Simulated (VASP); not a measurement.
H20SO12: single point with PBE+D3(BJ)

H20SO12:

```
CELL_PARAMETERS angstrom
7.20483 0.00000 0.00000
0.00000 7.20483 0.00000
0.00000 0.00000 7.20483
ATOMIC_POSITIONS crystal
O 0.49811 0.60529 0.45977
O 0.84944 0.49932 0.95633
O 0.12876 0.53166 0.32067
O 0.46655 0.01664 0.02496
O 0.13923 0.91278 0.47785
O 0.75527 0.03334 0.27114
O 0.11945 0.23239 0.12315
O 0.16377 0.71495 0.94852
O 0.63632 0.23713 0.71093
O 0.64033 0.68329 0.17783
O 0.81533 0.69208 0.56250
O 0.58797 0.77817 0.79860
H 0.36512 0.60583 0.44855
H 0.55156 0.63170 0.31958
H 0.92069 0.58970 0.89244
H 0.79465 0.43171 0.84235
H 0.05577 0.58053 0.41543
H 0.11288 0.39408 0.30775
H 0.50615 0.08669 0.90875
H 0.35115 0.07872 0.06323
H 0.08353 0.87447 0.60271
H 0.23799 0.83019 0.44576
H 0.66174 0.08682 0.20371
H 0.76600 0.90651 0.22572
H 0.03305 0.12481 0.14602
H 0.06303 0.33276 0.03925
H 0.23869 0.82271 0.94334
H 0.13541 0.67342 0.07540
H 0.65897 0.17423 0.59882
H 0.57338 0.34387 0.64532
H 0.57752 0.73534 0.06425
H 0.70468 0.58085 0.11388
S 0.64026 0.78965 0.60691
```

```json
{
 "Program": "VASP 6.6.1",
 "Task": "single point",
 "Functional": "PBE",
 "Dispersion": "D3(BJ)",
 "Potentials or basis": "VASP PAW PBE potentials, release 64 (O, H, S)",
 "Cutoff": "520 eV",
 "k mesh": "1 × 1 × 1",
 "Occupations": "fermi-dirac, width 0.05 eV",
 "Spin": "no spin polarisation",
 "Dipole correction": "no",
 "Further INCAR settings": "LREAL = Auto; ALGO = Normal; EDIFF = 1e-06; NBANDS = 71"
}
```

```yaml
Pressure: 1.4 GPa
Largest_force: 4.049 eV/Å
Band_gap_on_the_k_mesh: 4.23 eV
Dispersion_energy_per_atom: -0.038 eV
```

Forces in eV/Å, atoms in the order of the input:
```
O    0.105 -1.177  0.666
O   -1.220 -2.702 -1.462
O    1.833 -0.793 -1.493
O   -0.270  1.166 -0.980
O   -1.281  0.552  1.698
O    3.345 -0.702  2.171
O   -0.380 -0.137 -0.566
O   -1.351 -1.544 -0.390
O   -1.181  2.403  0.320
O   -0.436  0.440 -1.859
O   -0.176  0.090  0.378
O   -0.707 -0.752  1.059
H   -1.435 -0.367 -0.076
H    0.048  0.115  0.100
H    1.139  1.623 -0.428
H    0.402  0.383  1.730
H   -1.886  0.749  1.690
H    0.037  0.551 -0.156
H   -0.374 -0.759  1.106
H    0.007  0.377  0.069
H    0.975  0.206 -1.931
H    0.462 -0.427  0.197
H   -2.740  1.158 -2.101
H   -0.217 -0.114  0.133
H    0.093  1.402 -0.287
H   -0.038 -1.694  0.986
H    1.030  1.069  0.465
H    0.494  0.412  0.093
H    0.967 -1.874 -1.589
H    0.187 -0.325  1.111
H   -0.040  0.230  0.839
H    0.924 -0.464 -0.184
S    1.687  0.906 -1.308
```

Stress tensor (GPa, compression positive):
```
 2.47 -0.39 -0.53
-0.39  1.19  1.87
-0.53  1.87  0.48
```

Levels at points of the mesh, in eV from the valence-band top:
| k point | band 47 | band 48 | band 49 | band 50 | band 51 | band 52 |
| --- | --- | --- | --- | --- | --- | --- |
| (0.00, 0.00, 0.00) | -0.62 | -0.44 | 0.00 | 4.23 | 4.38 | 6.67 |

Run time: 55 s on 1 thread of Intel(R) Xeon(R) Processor (Emerald Rapids), with other jobs on the host, peak memory 0.37 GiB.

Caveat: the k points lie up to 0.87 Å⁻¹ apart.
